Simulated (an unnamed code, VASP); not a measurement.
**CsCl: VASP beside the unnamed code**

Contents of INCAR:

```
SYSTEM = CsCl
  PREC = Accurate
  ENCUT = 500
  EDIFF = 1E-6
  ISMEAR = 0
  SIGMA = 0.01
  LREAL = .False.
  LASPH = .True.
  NELM = 200
  ALGO = Normal
  ISIF = 2
  LWAVE = .False.
  LCHARG = .False.
  LNONCOLLINEAR = .True.
  MAGMOM = 0 0 0 0 0 0
  LORBIT = 11
  LSORBIT = .True.
  GGA_COMPAT = .False.
  LORBMOM = .True.
  GGA = PE
  NBANDS = 28
```

File KPOINTS:

```
regular mesh
0
Gamma
  6 6 6
  0 0 0
```

POSCAR

```
CsCl
1.0
    4.1368327747      0.0000000000      0.0000000000
    0.0000000000      4.1368327747      0.0000000000
    0.0000000000      0.0000000000      4.1368327747
Cs Cl
1 1
Direct
    0.0000000000      0.0000000000      0.0000000000
    0.5000000000      0.5000000000      0.5000000000
```

Input for the unnamed code:

```yaml
crystal:
  lattice:
    - [4.1368327747, 0.0, 0.0]
    - [0.0, 4.1368327747, 0.0]
    - [0.0, 0.0, 4.1368327747]
  atoms:
    - { symbol: Cs, position: [0.0, 0.0, 0.0] }
    - { symbol: Cl, position: [0.5, 0.5, 0.5] }
kpoints:
  mp_grid: { grid: [6, 6, 6] }
  band_path:
    path: [[0.0, 0.0, 0.0], [0.0, 0.5, 0.0], [0.5, 0.5, 0.0], [0.5, 0.5, 0.5]]
    npoints: 1
hamiltonian:
  xc: pbe
scf:
  occupations: { method: fixed }
  n_extra_bands: 8
magnetization:
  noncollinear: true
  spin_orbit: true
output:
  forces: true
  stress: true
  eigenvalues: true
```

Alike in both runs: task single point; functional PBE; k mesh 6 × 6 × 6; non-collinear spin, spin-orbit coupling.

```csv
,VASP,unnamed code
version,VASP 6.6.1,unnamed code
potentials or method,"VASP PAW PBE potentials, release 64 (Cs_sv, Cl)","plane waves, PAW"
plane-wave cutoff (eV),500,420
occupations,"gaussian, width 0.01 eV",fixed
valence electrons in the cell,16,16
```

```csv
,VASP,unnamed code,unnamed code less VASP
pressure (GPa),0.8,0.8,-0.02
```

Cost of the runs:

- unnamed code: 4.3 s of wall time on 2 threads of an Arm Neoverse V2, started by `dft run input.yaml --threads 2 --pin off --max-ram 2211MiB --backend cpu --events-out ev --progress --plain --runs-dir out`.

Each time is that of a single run on a shared host, so it is rough. A run may also have computed things that aren't shown. The unnamed code was a development build. These times show the scale of the cost.
